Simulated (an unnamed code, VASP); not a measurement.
One calculation of YN, two programs

```
Y N
1.0
     0.00000    2.45262    2.41698
     2.45262    0.00000    2.41698
     2.45262    2.45262    0.00000
Y N
1 1
Direct
  0.00000 0.00000 0.00000
  0.50000 0.50000 0.50000
```

Alike in both runs: task single point; functional PBEsol; k mesh 10 × 10 × 10; occupations gaussian, width 0.01 eV; no spin polarisation.

|  | VASP | unnamed code |
| --- | --- | --- |
| version | VASP 6.6.1 | unnamed code |
| potentials or method | VASP PAW PBE potentials, release 64 (Y_sv, N), cutoff 600 eV | scalar-relativistic, plane waves, PAW |
| valence electrons in the cell | 16 | 16 |

The unnamed code gave:

* gap on the k mesh at the Fermi level (eV): 0.03
* least direct gap on the mesh (eV): 0.45
* pressure (GPa): -2.4
* traceless stress, the component that is largest in VASP (GPa): 2.44

Problem. Estimate VASP's values.

Solution. gap on the k mesh at the Fermi level (eV): 0.03; least direct gap on the mesh (eV): 0.45; pressure (GPa): -2.7; traceless stress, the component that is largest in VASP (GPa): 2.44.

VASP's potentials were made for PBE, not for PBEsol, and the unnamed code warns of the same on its side.

Cost of the runs:

|  | VASP | unnamed code |
| --- | --- | --- |
| wall time | not given | 1.4 s |
| run on | 1 core | 4 threads |
| processor | AMD EPYC 7R13 | Arm Neoverse V1 |
| launch command | `mpirun -np 1 vasp_std > vasp.out` | `dft run input.yaml --threads 4 --pin off --max-ram 10240MiB --backend cpu --events-out ev --progress --plain --runs-dir out` |

Each time is that of a single run on a host shared with other jobs, which can slow it. A run may also have computed things that aren't shown. The unnamed code was a development build. These times show the scale of the cost.
